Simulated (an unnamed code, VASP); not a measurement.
# Two plane-wave programs on C

File INCAR:

```
SYSTEM = C
PREC = Accurate ; ENCUT = 1300
EDIFF = 1E-7 ; ISMEAR = -1
SIGMA = 0.05 ; LREAL = .False.
LASPH = .True. ; NELM = 120
ALGO = Normal ; ISIF = 3
LWAVE = .False. ; LCHARG = .False.
GGA = RP ; IBRION = 2
NSW = 80 ; EDIFFG = -0.01
GGA_COMPAT = .False. ; NELMIN = 4
```

The input KPOINTS:

```
Automatic mesh
0
Gamma
  8 8 3
  0 0 0
```

Contents of POSCAR:

```
C
1.0
    2.4640014744      0.0000000000      0.0000000000
   -1.2320007372      2.1338878718      0.0000000000
    0.0000000000      0.0000000000      6.7110000000
C
4
Direct
    0.0000000000      0.0000000000      0.2500000000
    0.0000000000      0.0000000000      0.7500000000
    0.3333333333      0.6666666667      0.2500000000
    0.6666666667      0.3333333333      0.7500000000
```

Input for the unnamed code:

```yaml
crystal:
  lattice:
    - [2.4640014744, 0.0, 0.0]
    - [-1.2320007372, 2.1338878718, 0.0]
    - [0.0, 0.0, 6.711]
  atoms:
    - { symbol: C, position: [0.0, 0.0, 0.25] }
    - { symbol: C, position: [0.0, 0.0, 0.75] }
    - { symbol: C, position: [0.3333333333, 0.6666666667, 0.25] }
    - { symbol: C, position: [0.6666666667, 0.3333333333, 0.75] }
hamiltonian:
  xc: rpbe
  pseudopotentials:
    kind: paw
    paw:
      C: "pseudopotentials/C.paw"
basis:
  ecutwfc: 420
  fft_grid_basis: typed
kpoints:
  mp_grid: { grid: [8, 8, 3], shift: [0, 0, 0] }
magnetization:
  spin_polarized: false
scf:
  occupations: { method: fermi_dirac, width: 0.05 }
relax:
  max_steps: 60
  f_tol: 0.01
  cell: {}
```

Alike in both runs: task relaxation of cell and atoms; functional RPBE; k mesh 8 × 8 × 3; occupations fermi-dirac, width 0.05 eV; no spin polarisation.

```csv
,VASP,unnamed code
version,VASP 6.6.1,unnamed code
potentials or method,"VASP PAW PBE potentials, release 64 (C_h), cutoff 1300 eV","plane waves (420 eV) with PAW, scalar-relativistic"
valence electrons in the cell,16,16
```

```tsv
	VASP	unnamed code	unnamed code less VASP
relaxed volume (Å³/atom)	11.58	12.83	+1.242
relaxed length of the cell vector where the two differ most in proportion (Å)	8.726	9.655	+0.9288
```

VASP's potentials were made for PBE, not for RPBE. One of these differences is far larger than is usual between the two programs; its cause wasn't traced.

Noted on VASP's run: the volume moved by over 15 %.
